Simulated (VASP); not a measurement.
# SnTe (Fm-3m) in VASP: notebook

The runs below take SnTe through single point, with PBE.

Program: VASP 6.6.1. These are calculated values, not measurements. Logs are shortened: lines on timing, memory, paths and dates and some standing lists are left out, and cuts for length are marked.

### 1 The cell of the first run

The structure is cubic, space group Fm-3m (No. 225). The conventional cell has a = 6.620 Å, b = 6.620 Å, c = 6.620 Å, α = 90.00°, β = 90.00°, γ = 90.00°. Within 4.4 Å of Sn (site symmetry m-3m) lie 6 Te at 3.31 Å. Te (site symmetry m-3m) has 6 Sn at 3.31 Å within 4.4 Å.

### 2 Single point, PBE (36.26 Å³/atom)

Contents of INCAR:

```
SYSTEM = SnTe
PREC     = Accurate       ! precision mode
ENCUT    = 500            ! plane-wave cutoff, eV
EDIFF    = 1E-6           ! SCF threshold, eV
ISMEAR   = 0              ! smearing method
SIGMA    = 0.01           ! smearing width, eV
LREAL    = .FALSE.        ! projectors in reciprocal space
LASPH    = .TRUE.         ! aspherical terms in the spheres
NELM     = 120            ! most SCF steps
ALGO     = Normal         ! electronic algorithm
ISIF     = 2              ! what is computed and relaxed
LWAVE    = .FALSE.        ! write WAVECAR
LCHARG   = .FALSE.        ! write CHGCAR
GGA      = PE             ! functional
NBANDS   = 17             ! bands
GGA_COMPAT= .FALSE.
```

Contents of KPOINTS:

```
regular mesh
0
G
  10 10 10
  0 0 0
```

Contents of POSCAR:

```
SnTe
1.0
    0.0000000000      3.3099927984      3.3099927984
    3.3099927984      0.0000000000      3.3099927984
    3.3099927984      3.3099927984      0.0000000000
Sn Te
1 1
Direct
    0.0000000000      0.0000000000      0.0000000000
    0.5000000000      0.5000000000      0.5000000000
```

Potentials or basis: VASP PAW PBE potentials, release 64 (Sn_d, Te).

Run with:

```bash
$ cat potpaw_PBE.64/Sn_d/POTCAR potpaw_PBE.64/Te/POTCAR > POTCAR
$ mpirun -np 1 vasp_std > vasp.out
```

OUTCAR:

```text
SYSTEM = SnTe
   PREC = Accurate
   ENCUT = 500
   EDIFF = 1E-6
   ISMEAR = 0
   LREAL = .FALSE.
   LASPH = .TRUE.
   NELM = 120
   ISIF = 2
   GGA = PE

 ion  position               nearest neighbor table
   1  0.000  0.000  0.000-   2 3.31   2 3.31   2 3.31   2 3.31   2 3.31   2 3.31
   2  0.500  0.500  0.500-   1 3.31   1 3.31   1 3.31   1 3.31   1 3.31   1 3.31

  LATTYP: Found a face centered cubic cell.
 ALAT       =     6.6199855968

  Lattice vectors:

 A1 = (   0.0000000000,   3.3099927984,   3.3099927984)
 A2 = (   3.3099927984,   0.0000000000,   3.3099927984)
 A3 = (   3.3099927984,   3.3099927984,   0.0000000000)

Analysis of symmetry for initial positions (statically):
=====================================================================
 Subroutine PRICEL returns:
 Original cell was already a primitive cell.

 Routine SETGRP: Setting up the symmetry group for a
 face centered cubic supercell.

 Subroutine GETGRP returns: Found 48 space group operations
 (whereof 48 operations were pure point group operations)
 out of a pool of 48 trial point group operations.

The static configuration has the point symmetry O_h .

Analysis of symmetry for dynamics (positions and initial velocities):
=====================================================================
 Subroutine PRICEL returns:
 Original cell was already a primitive cell.

 Routine SETGRP: Setting up the symmetry group for a
 face centered cubic supercell.

 Subroutine GETGRP returns: Found 48 space group operations
 (whereof 48 operations were pure point group operations)
 out of a pool of 48 trial point group operations.

The dynamic configuration has the point symmetry O_h .

 Subroutine INISYM returns: Found 48 space group operations
 (whereof 48 operations are pure point group operations),
 and found     1 'primitive' translations

----------------------------------------------------------------------------------------

                                     Primitive cell

  volume of cell :      72.5289

  direct lattice vectors                    reciprocal lattice vectors
     0.000000000  3.309992798  3.309992798    -0.151057730  0.151057730  0.151057730
     3.309992798  0.000000000  3.309992798     0.151057730 -0.151057730  0.151057730
     3.309992798  3.309992798  0.000000000     0.151057730  0.151057730 -0.151057730

  length of vectors
     4.681036707  4.681036707  4.681036707     0.261639664  0.261639664  0.261639664

  position of ions in fractional coordinates (direct lattice)
     0.000000000  0.000000000  0.000000000
     0.500000000  0.500000000  0.500000000

  ion indices of the primitive-cell ions
   primitive index   ion index
                 1           1
                 2           2

----------------------------------------------------------------------------------------

 KPOINTS: regular mesh

Automatic generation of k-mesh.
 Grid dimensions read from file:
 generate k-points for:   10   10   10

 Generating k-lattice:

  Cartesian coordinates                     Fractional coordinates (reciprocal lattice)
    -0.015105773  0.015105773  0.015105773     0.100000000  0.000000000  0.000000000
     0.015105773 -0.015105773  0.015105773     0.000000000  0.100000000  0.000000000
     0.015105773  0.015105773 -0.015105773     0.000000000  0.000000000  0.100000000

  Length of vectors
     0.026163966  0.026163966  0.026163966

  Shift w.r.t. Gamma in fractional coordinates (k-lattice)
     0.000000000  0.000000000  0.000000000

 Subroutine IBZKPT returns following result:
 ===========================================

 Found     47 irreducible k-points:

 Following reciprocal coordinates:
            Coordinates               Weight
  0.000000  0.000000  0.000000      1.000000
  0.100000  0.000000  0.000000      8.000000
  0.200000  0.000000  0.000000      8.000000
  0.300000  0.000000  0.000000      8.000000
  0.400000  0.000000  0.000000      8.000000
  0.500000  0.000000  0.000000      4.000000
[... 16 lines left out ...]
  0.300000  0.300000  0.000000      6.000000
  0.400000  0.300000  0.000000     24.000000
 [... further k-points ...]
   k-points           NKPTS =     47   k-points in BZ     NKDIM =     47   number of bands    NBANDS=     17
   number of dos      NEDOS =    301   number of ions     NIONS =      2
   total plane-waves  NPLWV =  46656
   dimension x,y,z NGX =    36 NGY =   36 NGZ =   36
   dimension x,y,z NGXF=    72 NGYF=   72 NGZF=   72
   ions per type =               1   1
   NGX,Y,Z   is equivalent  to a cutoff of  12.79, 12.79, 12.79 a.u.
   NGXF,Y,Z  is equivalent  to a cutoff of  25.57, 25.57, 25.57 a.u.
 SYSTEM =  SnTe
   PREC   = accura    normal or accurate (medium, high low for compatibility)
   ISTART =      0    job   : 0-new  1-cont  2-samecut
   ICHARG =      2    charge: 1-file 2-atom 10-const
   ISPIN  =      1    spin polarized calculation?
   LNONCOLLINEAR =      F non collinear calculations
   LSORBIT =      F    spin-orbit coupling
   LASPH  =      T    aspherical Exc in radial PAW
   ENCUT  =  500.0 eV  36.75 Ry    6.06 a.u.   8.53  8.53  8.53*2*pi/ulx,y,z
   NELM   =    120;   NELMIN=  2; NELMDL= -5     # of ELM steps
   EDIFF  = 0.1E-05   stopping-criterion for ELM
   LREAL  =      F    real-space projection
   EDIFFG = 0.1E-04   stopping-criterion for IOM
   NSW    =      0    number of steps for IOM
   IBRION =     -1    ionic relax: 0-MD 1-quasi-New 2-CG
   NFREE  =      0    steps in history (QN), initial steepest desc. (CG)
   ISIF   =      2    stress and relaxation
   ISYM   =      2    0-nonsym 1-usesym 2-fastsym
   POTIM  = 0.5000    time-step for ionic-motion
   TEBEG  =    0.0;   TEEND  =   0.0 temperature during run
   PSTRESS=    0.0 pullay stress
   NELECT =      20.0000    total number of electrons
   NUPDOWN=      -1.0000    fix difference up-down
   EMIN   =  10.00;   EMAX   =-10.00  energy-range for DOS
   EFERMI =   0.00;   METHOD = LEGACY
   ISMEAR =     0;   SIGMA  =   0.01  broadening in eV -4-tet -1-fermi 0-gaus
   EFERMI_NEDOS =   21; number of points for ismear=-14 and -15
   IALGO  =     38    algorithm
   IMIX   =      4    mixing-type and parameters
     AMIX     =   0.40;   BMIX     =  1.00
     AMIX_MAG =   1.60;   BMIX_MAG =  1.00
  volume/ion in A,a.u.               =      36.26       244.72
  Fermi-wavevector in a.u.,A,eV,Ry     =   1.065568  2.013631 15.448529  1.135435
  Thomas-Fermi vector in A             =   2.201124
   LORBIT       =      0    0 simple, 1 ext, 2 COOP (PROOUT), +10 PAW based schemes
   GGA     = PE    functional components
   LHFCALC =     F    Hartree Fock is set to
   AEXX    =    0.0000 exact exchange contribution
   IVDW    =     0    specifies the selected vdW correction
   LEPSILON=     F    determine dielectric tensor
   LRPA    =     F    only Hartree local field effects (RPA)
 non-spin polarized calculation
 Gauss-broadening in eV      SIGMA  =   0.01
  energy-cutoff  :      500.00
  volume of cell :       72.53
 maximum number of plane-waves:      1856
 NGX is ok and might be reduce to    36

 number of electron      19.9999998 magnetization

 Free energy of the ion-electron system (eV)
  ---------------------------------------------------
  ext. energy  EPLUGINS =         0.00000000
  ---------------------------------------------------
  free energy    TOTEN  =        -7.49328136 eV

  energy without entropy =       -7.49328136  energy(sigma->0) =       -7.49328136

 E-fermi :   5.0876     XC(G=0):  -8.8452

 val. band max:        5.0359533155   @ k =   0.5000   0.0000   0.0000
 cond. band min:       5.3296254034   @ k =   0.5000   0.0000   0.0000
 fundamental gap:      0.2936720879
 Fermi energy:         5.0876070435

 k-point     1 :       0.0000    0.0000    0.0000
  band No.  band energies     occupation
      1     -16.6625      2.00000
      2     -16.6625      2.00000
      3     -16.6625      2.00000
      4     -16.6615      2.00000
      5     -16.6615      2.00000
      6      -6.5714      2.00000
[... 9 lines left out ...]
     16      10.2355      0.00000
     17      12.0068      0.00000

 k-point     2 :       0.1000    0.0000    0.0000
  band No.  band energies     occupation
      1     -16.6624      2.00000
      2     -16.6623      2.00000
      3     -16.6623      2.00000
      4     -16.6615      2.00000
      5     -16.6615      2.00000
      6      -6.5052      2.00000
[... 9 lines left out ...]
     16      10.4170      0.00000
     17      12.5337      0.00000

 k-point     3 :       0.2000    0.0000    0.0000
  band No.  band energies     occupation
      1     -16.6626      2.00000
      2     -16.6626      2.00000
      3     -16.6621      2.00000
      4     -16.6608      2.00000
      5     -16.6608      2.00000
      6      -6.3161      2.00000
[... 9 lines left out ...]
     16      10.9340      0.00000
     17      13.7711      0.00000

 k-point     4 :       0.3000    0.0000    0.0000
  band No.  band energies     occupation
      1     -16.6634      2.00000
      2     -16.6634      2.00000
      3     -16.6618      2.00000
      4     -16.6597      2.00000
      5     -16.6597      2.00000
      6      -6.0401      2.00000
[... 9 lines left out ...]
     16      11.7541      0.00000
     17      15.0122      0.00000
[... 343 lines left out ...]
      1     -16.6634      2.00000
      2     -16.6630      2.00000
      3     -16.6615      2.00000
      4     -16.6605      2.00000
      5     -16.6592      2.00000
      6      -5.9545      2.00000
[... 9 lines left out ...]
     16      12.9760      0.00000
     17      13.4897      0.00000

 k-point    23 :       0.3000    0.3000    0.0000
  band No.  band energies     occupation
      1     -16.6661      2.00000
      2     -16.6636      2.00000
      3     -16.6599      2.00000
      4     -16.6589      2.00000
      5     -16.6589      2.00000
      6      -5.8938      2.00000
[... 9 lines left out ...]
     16      13.3512      0.00000
     17      13.6114      0.00000

 k-point    24 :       0.4000    0.3000    0.0000
  band No.  band energies     occupation
      1     -16.6669      2.00000
      2     -16.6636      2.00000
      3     -16.6601      2.00000
      4     -16.6583      2.00000
      5     -16.6580      2.00000
      6      -5.6994      2.00000
[... 9 lines left out ...]
     16      13.9508      0.00000
     17      14.5936      0.00000

 [... further k-points ...]

------------------------ aborting loop because EDIFF is reached ----------------------------------------

  FORCE on cell =-STRESS in cart. coord.  units (eV):
  Direction    XX          YY          ZZ          XY          YZ          ZX
  --------------------------------------------------------------------------------------
  -------------------------------------------------------------------------------------
  Total       -1.4524866     -1.4524866     -1.4524866      0.0000000      0.0000000     -0.0000000
  in kB      -32.0857052    -32.0857052    -32.0857052      0.0000000      0.0000000     -0.0000000
  external PRESSURE =     -32.0857052 kB  Pullay stress =       0.0000000 kB

 VOLUME and BASIS-vectors are now :
 -----------------------------------------------------------------------------
  energy-cutoff  :      500.00
  volume of cell :       72.53
      direct lattice vectors                 reciprocal lattice vectors
     0.000000000  3.309992798  3.309992798    -0.151057730  0.151057730  0.151057730
     3.309992798  0.000000000  3.309992798     0.151057730 -0.151057730  0.151057730
     3.309992798  3.309992798  0.000000000     0.151057730  0.151057730 -0.151057730

 POSITION                                       TOTAL-FORCE (eV/Angst)
 -----------------------------------------------------------------------------------
      0.00000      0.00000      0.00000         0.000000      0.000000     -0.000000
      3.30999      3.30999      3.30999         0.000000     -0.000000      0.000000
 -----------------------------------------------------------------------------------
    total drift:                               -0.000000      0.000000      0.000000

  FREE ENERGIE OF THE ION-ELECTRON SYSTEM (eV)
  ---------------------------------------------------
  free  energy   TOTEN  =        -7.4932813553 eV

  energy  without entropy=       -7.4932813553  energy(sigma->0) =       -7.49328136
```

Run time: 49 s. Hardware: 1 thread of Intel Xeon 8481C, shared host; peak memory 0.23 GiB.

What came out:

| Quantity | Value |
| --- | --- |
| Free energy | -7.4933 eV |
| Pressure | -3.2 GPa |
| Band gap on the k mesh | 0.29 eV |

Levels at points of the mesh, in eV from the valence-band top:
```csv
k point,band 7,band 8,band 9,band 10,band 11,band 12,band 13,band 14
"(0.00, 0.00, 0.00)",-5.00,-1.56,-1.56,-1.56,3.22,3.22,3.22,5.20
"(0.50, 0.00, 0.00)",-7.44,-1.26,-1.26,0.00,0.29,0.76,0.76,7.65
"(0.50, 0.50, 0.00)",-6.19,-4.39,-2.87,-2.87,2.92,4.43,4.43,5.54
```

Caveat: the cell stands under tension; semilocal functionals underestimate gaps, and a narrow one can read as zero; spin-orbit coupling is left out, which moves the levels of the heavy elements. A k mesh can miss the band edges.

(Part 1 of 2 ends here.)
